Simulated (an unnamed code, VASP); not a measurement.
# HC6: VASP beside the unnamed code

```
CELL_PARAMETERS angstrom
4.93269 0.00000 0.00000
0.00000 8.52230 0.00000
0.00000 0.00000 22.94161
ATOMIC_POSITIONS crystal
C 0.00000 0.00000 0.17436
C 0.50000 0.00000 0.17436
C 0.25000 0.00000 0.20539
C 0.75000 0.00000 0.20539
C 0.25000 0.00000 0.26746
C 0.75000 0.00000 0.26746
C 0.00000 0.00000 0.29771
C 0.50000 0.00000 0.29771
C 0.00000 0.00000 0.36262
C 0.50000 0.00000 0.36262
C 0.25000 0.00000 0.38976
C 0.75000 0.00000 0.38976
H 0.03185 0.00000 0.46516
H 0.21815 0.00000 0.46516
```

Alike in both runs: task single point; functional PBE; k mesh 6 × 3 × 1; occupations gaussian, width 0.1 eV; no spin polarisation.

```csv
,VASP,unnamed code
version,VASP 6.6.1,unnamed code
potentials or method,"VASP PAW PBE potentials, release 64 (C, H)","scalar-relativistic, plane waves, PAW"
plane-wave cutoff (eV),520,420
valence electrons in the cell,50,50
```

|  | VASP | unnamed code | unnamed code less VASP |
| --- | --- | --- | --- |
| gap on the k mesh at the Fermi level (eV) | 0.04 | 0.04 | 0.000 |
| least direct gap on the mesh (eV) | 0.04 | 0.04 | 0.000 |
| rms of the force components (eV/Å) | 0.911 | 0.915 | +0.0035 |

Atom by atom the forces differ by 0.014 eV/Å (rms over components).

Cost of the runs:

- unnamed code: 39 s of wall time on 1 thread of an Arm Neoverse V2, started by `dft run input.yaml --threads 1 --pin off --max-ram 3072MiB --backend cpu --events-out ev --progress --plain --runs-dir out`.

Each time is that of a single run on a host shared with other jobs, which can slow it. A time includes anything else that the run computed. The unnamed code was a development build.
